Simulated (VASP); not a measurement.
# Ti12H in VASP: single point with PBE

Aim: the single point of Ti12H with PBE.

Everything below comes from runs of VASP 6.6.1. Logs are shortened: lines on timing, memory, paths and dates and some standing lists are left out, and cuts for length are marked.

### Step 1. The cell of the first run

The cell holds a slab with vacuum, 13 atoms: a = 5.815 Å, b = 5.815 Å, c = 19.306 Å, α = 90.00°, β = 90.00°, γ = 90.00°.

### Step 2. Single point, PBE

Input file INCAR:

```
PREC = Accurate
ENCUT = 400
EDIFF = 1E-6
ISMEAR = 0
SIGMA = 0.1
LREAL = F
LASPH = T
NELM = 120
ALGO = Normal
ISIF = 2
LWAVE = F
LCHARG = F
LDIPOL = T
IDIPOL = 3
DIPOL = 0.5 0.5 0.320
GGA = PE
NBANDS = 84
GGA_COMPAT = F
NELMDL = -8
```

Input file KPOINTS:

```
Automatic mesh
0
Gamma
  5 5 1
```

Input file POSCAR:

```
Ti12H
1.0
    5.8150893848      0.0000000000      0.0000000000
    0.0000000000      5.8150893848      0.0000000000
    0.0000000000      0.0000000000     19.3059824399
Ti H
12 1
Direct
    0.2500000000      0.2500000000      0.2071896632
    0.2500000000      0.7500000000      0.2071896632
    0.7500000000      0.2500000000      0.2071896632
    0.7500000000      0.7500000000      0.2071896632
    0.0000000000      0.0000000000      0.3057583539
    0.0000000000      0.5000000000      0.3057583539
    0.5000000000      0.0000000000      0.3057583539
    0.5000000000      0.5000000000      0.3057583539
    0.2500000000      0.2500000000      0.4043297182
    0.2500000000      0.7500000000      0.4043297182
    0.7500000000      0.2500000000      0.4043297182
    0.7500000000      0.7500000000      0.4043297182
    0.2500000000      0.3333333333      0.4948052052
```

Potentials or basis: VASP PAW PBE potentials, release 64 (Ti_sv, H).

Launch:

```console
cat potpaw_PBE.64/Ti_sv/POTCAR potpaw_PBE.64/H/POTCAR > POTCAR
mpirun -np 1 vasp_std > vasp.out
```

OUTCAR:

```text
PREC = Accurate
   ENCUT = 400
   EDIFF = 1E-6
   ISMEAR = 0
   LREAL = F
   LASPH = T
   NELM = 120
   ISIF = 2
   GGA = PE
   NELMDL = -8

 ion  position               nearest neighbor table
   1  0.250  0.250  0.207-   5 2.80   6 2.80   7 2.80   8 2.80   2 2.91   3 2.91   2 2.91   3 2.91

   2  0.250  0.750  0.207-   5 2.80   6 2.80   7 2.80   8 2.80   1 2.91   4 2.91   1 2.91   4 2.91

   3  0.750  0.250  0.207-   5 2.80   6 2.80   7 2.80   8 2.80   1 2.91   4 2.91   4 2.91   1 2.91
[... 15 lines left out ...]
  11  0.750  0.250  0.404-   5 2.80   6 2.80   7 2.80   8 2.80   9 2.91  12 2.91  12 2.91   9 2.91

  12  0.750  0.750  0.404-   5 2.80   6 2.80   7 2.80   8 2.80  10 2.91  11 2.91  11 2.91  10 2.91

  13  0.250  0.333  0.495-   9 1.81

  LATTYP: Found a simple tetragonal cell.
 ALAT       =     5.8150893848
 C/A-ratio  =     3.3199803412

  Lattice vectors:

 A1 = (   5.8150893848,   0.0000000000,   0.0000000000)
 A2 = (   0.0000000000,   5.8150893848,   0.0000000000)
 A3 = (   0.0000000000,   0.0000000000,  19.3059824399)

Analysis of symmetry for initial positions (statically):
=====================================================================
 Subroutine PRICEL returns:
 Original cell was already a primitive cell.

 Routine SETGRP: Setting up the symmetry group for a
 simple tetragonal supercell.

 Subroutine GETGRP returns: Found  2 space group operations
 (whereof  1 operations were pure point group operations)
 out of a pool of 16 trial point group operations.

The static configuration has the point symmetry C_1 .
 The point group associated with its full space group is C_1h.

Analysis of symmetry for dynamics (positions and initial velocities):
=====================================================================
 Subroutine PRICEL returns:
 Original cell was already a primitive cell.

 Routine SETGRP: Setting up the symmetry group for a
 simple tetragonal supercell.

 Subroutine GETGRP returns: Found  2 space group operations
 (whereof  1 operations were pure point group operations)
 out of a pool of 16 trial point group operations.

The dynamic configuration has the point symmetry C_1 .
 The point group associated with its full space group is C_1h.

 Subroutine INISYM returns: Found  2 space group operations
 (whereof  1 operations are pure point group operations),
 and found     1 'primitive' translations

----------------------------------------------------------------------------------------

                                     Primitive cell

  volume of cell :     652.8369

  direct lattice vectors                    reciprocal lattice vectors
     5.815089385  0.000000000  0.000000000     0.171966402  0.000000000  0.000000000
     0.000000000  5.815089385  0.000000000     0.000000000  0.171966402  0.000000000
     0.000000000  0.000000000 19.305982440     0.000000000  0.000000000  0.051797416

  length of vectors
     5.815089385  5.815089385 19.305982440     0.171966402  0.171966402  0.051797416

  position of ions in fractional coordinates (direct lattice)
     0.250000000  0.250000000  0.207189663
     0.250000000  0.750000000  0.207189663
     0.750000000  0.250000000  0.207189663
     0.750000000  0.750000000  0.207189663
     0.000000000  0.000000000  0.305758354
     0.000000000  0.500000000  0.305758354
     0.500000000  0.000000000  0.305758354
     0.500000000  0.500000000  0.305758354
     0.250000000  0.250000000  0.404329718
     0.250000000  0.750000000  0.404329718
     0.750000000  0.250000000  0.404329718
     0.750000000  0.750000000  0.404329718
     0.250000000  0.333333333  0.494805205

  ion indices of the primitive-cell ions
   primitive index   ion index
                 1           1
                 2           2
                 3           3
                 4           4
                 5           5
                 6           6
                 7           7
                 8           8
                 9           9
                10          10
                11          11
                12          12
                13          13

----------------------------------------------------------------------------------------

 KPOINTS: Automatic mesh

Automatic generation of k-mesh.
 Grid dimensions read from file:
 generate k-points for:    5    5    1

 Generating k-lattice:

  Cartesian coordinates                     Fractional coordinates (reciprocal lattice)
     0.034393280  0.000000000  0.000000000     0.200000000  0.000000000  0.000000000
     0.000000000  0.034393280  0.000000000     0.000000000  0.200000000  0.000000000
     0.000000000  0.000000000  0.051797416     0.000000000  0.000000000  1.000000000

  Length of vectors
     0.034393280  0.034393280  0.051797416

  Shift w.r.t. Gamma in fractional coordinates (k-lattice)
     0.000000000  0.000000000  0.000000000

 Subroutine IBZKPT returns following result:
 ===========================================

 Found      9 irreducible k-points:

 Following reciprocal coordinates:
            Coordinates               Weight
  0.000000  0.000000  0.000000      1.000000
  0.200000  0.000000  0.000000      2.000000
  0.000000  0.200000  0.000000      2.000000
  0.400000  0.000000  0.000000      2.000000
  0.000000  0.400000  0.000000      2.000000
  0.200000  0.200000  0.000000      4.000000
  0.400000  0.200000  0.000000      4.000000
 -0.200000  0.400000  0.000000      4.000000
  0.400000  0.400000  0.000000      4.000000
   k-points           NKPTS =      9   k-points in BZ     NKDIM =      9   number of bands    NBANDS=     84
   number of dos      NEDOS =    301   number of ions     NIONS =     13
   total plane-waves  NPLWV = 201600
   dimension x,y,z NGX =    40 NGY =   40 NGZ =  126
   dimension x,y,z NGXF=    80 NGYF=   80 NGZF=  252
   ions per type =              12   1
   NGX,Y,Z   is equivalent  to a cutoff of  11.44, 11.44, 10.85 a.u.
   NGXF,Y,Z  is equivalent  to a cutoff of  22.87, 22.87, 21.70 a.u.
 SYSTEM =  unknown system
   PREC   = accura    normal or accurate (medium, high low for compatibility)
   ISTART =      0    job   : 0-new  1-cont  2-samecut
   ICHARG =      2    charge: 1-file 2-atom 10-const
   ISPIN  =      1    spin polarized calculation?
   LNONCOLLINEAR =      F non collinear calculations
   LSORBIT =      F    spin-orbit coupling
   LASPH  =      T    aspherical Exc in radial PAW
   ENCUT  =  400.0 eV  29.40 Ry    5.42 a.u.   9.48  9.48 31.48*2*pi/ulx,y,z
   NELM   =    120;   NELMIN=  2; NELMDL= -8     # of ELM steps
   EDIFF  = 0.1E-05   stopping-criterion for ELM
   LREAL  =      F    real-space projection
   EDIFFG = 0.1E-04   stopping-criterion for IOM
   NSW    =      0    number of steps for IOM
   IBRION =     -1    ionic relax: 0-MD 1-quasi-New 2-CG
   NFREE  =      0    steps in history (QN), initial steepest desc. (CG)
   ISIF   =      2    stress and relaxation
   ISYM   =      2    0-nonsym 1-usesym 2-fastsym
   POTIM  = 0.5000    time-step for ionic-motion
   TEBEG  =    0.0;   TEEND  =   0.0 temperature during run
   PSTRESS=    0.0 pullay stress
   NELECT =     145.0000    total number of electrons
   NUPDOWN=      -1.0000    fix difference up-down
   EMIN   =  10.00;   EMAX   =-10.00  energy-range for DOS
   EFERMI =   0.00;   METHOD = LEGACY
   ISMEAR =     0;   SIGMA  =   0.10  broadening in eV -4-tet -1-fermi 0-gaus
   EFERMI_NEDOS =   21; number of points for ismear=-14 and -15
   IALGO  =     38    algorithm
   IMIX   =      4    mixing-type and parameters
     AMIX     =   0.40;   BMIX     =  1.00
     AMIX_MAG =   1.60;   BMIX_MAG =  1.00
  volume/ion in A,a.u.               =      50.22       338.89
  Fermi-wavevector in a.u.,A,eV,Ry     =   0.991431  1.873533 13.373655  0.982936
  Thomas-Fermi vector in A             =   2.123172
   LORBIT       =      0    0 simple, 1 ext, 2 COOP (PROOUT), +10 PAW based schemes
   GGA     = PE    functional components
   LHFCALC =     F    Hartree Fock is set to
   AEXX    =    0.0000 exact exchange contribution
   IVDW    =     0    specifies the selected vdW correction
   LEPSILON=     F    determine dielectric tensor
   LRPA    =     F    only Hartree local field effects (RPA)
 non-spin polarized calculation
 Gauss-broadening in eV      SIGMA  =   0.10
  energy-cutoff  :      400.00
  volume of cell :      652.84
 maximum number of plane-waves:     11891
 NGX is ok and might be reduce to    40

 dipolmoment           0.000000      0.000000     -0.032043 electrons x Angstroem

 number of electron     145.0000086 magnetization

 dipolmoment           0.000000      0.000000      0.110437 electrons x Angstroem

 Free energy of the ion-electron system (eV)
  ---------------------------------------------------
  ext. energy  EPLUGINS =         0.00000000
  ---------------------------------------------------
  free energy    TOTEN  =       -89.90814749 eV

  energy without entropy =      -89.76238412  energy(sigma->0) =      -89.83526580

 E-fermi :  -0.0020     XC(G=0):  -4.7333

 val. band max:       -0.0329875544   @ k =   0.4000   0.2000   0.0000
 cond. band min:       0.0067221839   @ k =   0.0000   0.0000   0.0000
 fundamental gap:      0.0397097383
 Fermi energy:        -0.0019592566

 k-point     1 :       0.0000    0.0000    0.0000
  band No.  band energies     occupation
      1     -56.8424      2.00000
      2     -56.8077      2.00000
      3     -56.7879      2.00000
      4     -56.7756      2.00000
      5     -56.7413      2.00000
      6     -56.7355      2.00000
[... 772 lines left out ...]
     83       0.9193      0.00000
     84       0.9522      0.00000

------------------------ aborting loop because EDIFF is reached ----------------------------------------

 vacuum level on the upper side and lower side of the slab       (xc-potential included)         0.131        -0.461

  FORCE on cell =-STRESS in cart. coord.  units (eV):
  Direction    XX          YY          ZZ          XY          YZ          ZX
  --------------------------------------------------------------------------------------
  -------------------------------------------------------------------------------------
  Total       -6.1083422     -6.1870747     -0.6457368      0.0000000      0.5506014      0.0000000
  in kB      -14.9909531    -15.1841765     -1.5847524      0.0000000      1.3512732      0.0000000
  external PRESSURE =     -10.5866273 kB  Pullay stress =       0.0000000 kB

 VOLUME and BASIS-vectors are now :
 -----------------------------------------------------------------------------
  energy-cutoff  :      400.00
  volume of cell :      652.84
      direct lattice vectors                 reciprocal lattice vectors
     5.815089385  0.000000000  0.000000000     0.171966402  0.000000000  0.000000000
     0.000000000  5.815089385  0.000000000     0.000000000  0.171966402  0.000000000
     0.000000000  0.000000000 19.305982440     0.000000000  0.000000000  0.051797416

 POSITION                                       TOTAL-FORCE (eV/Angst)
 -----------------------------------------------------------------------------------
      1.45377      1.45377      4.00000         0.000000     -0.007104     -0.075696
      1.45377      4.36132      4.00000         0.000000      0.015043      0.004396
      4.36132      1.45377      4.00000         0.000000     -0.002656      0.008500
      4.36132      4.36132      4.00000         0.000000      0.006869      0.041954
      0.00000      0.00000      5.90297        -0.134102     -0.110001     -0.077508
      0.00000      2.90754      5.90297        -0.109628      0.104395     -0.045913
      2.90754      0.00000      5.90297         0.134102     -0.110001     -0.077508
      2.90754      2.90754      5.90297         0.109628      0.104395     -0.045913
      1.45377      1.45377      7.80598         0.000000     -0.025176     -0.017410
      1.45377      4.36132      7.80598         0.000000     -0.344402      0.284785
      4.36132      1.45377      7.80598         0.000000     -0.040433      0.146155
      4.36132      4.36132      7.80598         0.000000      0.078105     -0.163287
      1.45377      1.93836      9.55270         0.000000      0.330966      0.017446
 -----------------------------------------------------------------------------------
    total drift:                                0.000000      0.000065      0.000965

  FREE ENERGIE OF THE ION-ELECTRON SYSTEM (eV)
  ---------------------------------------------------
  free  energy   TOTEN  =       -89.9081474902 eV

  energy  without entropy=      -89.7623841175  energy(sigma->0) =      -89.83526580

 vacuum level on the upper side and lower side of the slab         4.270         3.646
```

It took 15 min on 1 thread of Intel Xeon 6975P-C (Granite Rapids), shared host; peak memory 0.58 GiB.

Results:

* Free energy: -89.9081 eV
* Largest force: 0.447 eV/Å
* Band gap on the k mesh: zero (an odd number of electrons rules out a gap without spin polarisation)

Forces on the atoms (eV/Å):
```
Ti   0.000 -0.007 -0.076
Ti   0.000  0.015  0.004
Ti   0.000 -0.003  0.009
Ti   0.000  0.007  0.042
Ti  -0.134 -0.110 -0.078
Ti  -0.110  0.104 -0.046
Ti   0.134 -0.110 -0.078
Ti   0.110  0.104 -0.046
Ti   0.000 -0.025 -0.017
Ti   0.000 -0.344  0.285
Ti   0.000 -0.040  0.146
Ti   0.000  0.078 -0.163
H    0.000  0.331  0.017
```

The gap in the log of VASP goes by the Fermi energy; the results here count the filled bands.